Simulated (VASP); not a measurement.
Write the native input for VASP 6.6.1 that does the following.

```
Task                   : single point
Functional             : PBE
Potentials or basis    : VASP PAW PBE potentials, release 64 (Si, P)
Cutoff                 : 500 eV
k mesh                 : 6 × 6 × 2
Occupations            : gaussian, width 0.1 eV
Spin                   : no spin polarisation
Dipole correction      : no
Further INCAR settings : ALGO = Normal; EDIFF = 1e-06; NBANDS = 22
```

The structure of Si5P lies in POSCAR:

```
Si5P
1.0
    3.1803274300      0.0000000000      0.0000000000
   -1.5901637100      2.7542443400      0.0000000000
    0.0000000000      0.0000000000     11.2854217800
Si P
5 1
Direct
    0.6666666700      0.3333333300      0.8263329900
    0.0000000000      0.0000000000      0.0000000000
    0.6666666700      0.3333333300      0.1736670100
    0.0000000000      0.0000000000      0.3485190000
    0.0000000000      0.0000000000      0.6514810000
    0.6666666700      0.3333333300      0.5000000000
```

The cell was generated, and may not be a known phase.

The input as run:

INCAR

```
SYSTEM = Si5P
PREC = Accurate ; ENCUT = 500
EDIFF = 1E-6 ; ISMEAR = 0
SIGMA = 0.1 ; LREAL = .False.
LASPH = .True. ; NELM = 120
ALGO = Normal ; ISIF = 2
LWAVE = .False. ; LCHARG = .True.
GGA = PE ; LELF = .True.
LVHAR = .True. ; NBANDS = 22
GGA_COMPAT = .False.
```

KPOINTS

```
regular mesh
0
Gamma
  6 6 2
  0 0 0
```

Potentials or basis: VASP PAW PBE potentials, release 64 (Si, P).

Launch:

```console
$ cat potpaw_PBE.64/Si/POTCAR potpaw_PBE.64/P/POTCAR > POTCAR
$ mpirun -np 1 vasp_std > vasp.out
```

It gave:

The pressure is -6.5 GPa, the largest force is 0.207 eV/Å and the band gap on the k mesh is zero (an odd number of electrons rules out a gap without spin polarisation).

Caveat: the k points lie up to 0.38 Å⁻¹ apart, too coarse for converged energies and pressures of a metal; an odd number of electrons without spin polarisation forces a metal; a magnetic or distorted state may lie lower.

Wall time 29 s on 1 thread of Intel Xeon 8481C, with other jobs on the host, peak memory 0.2 GiB.
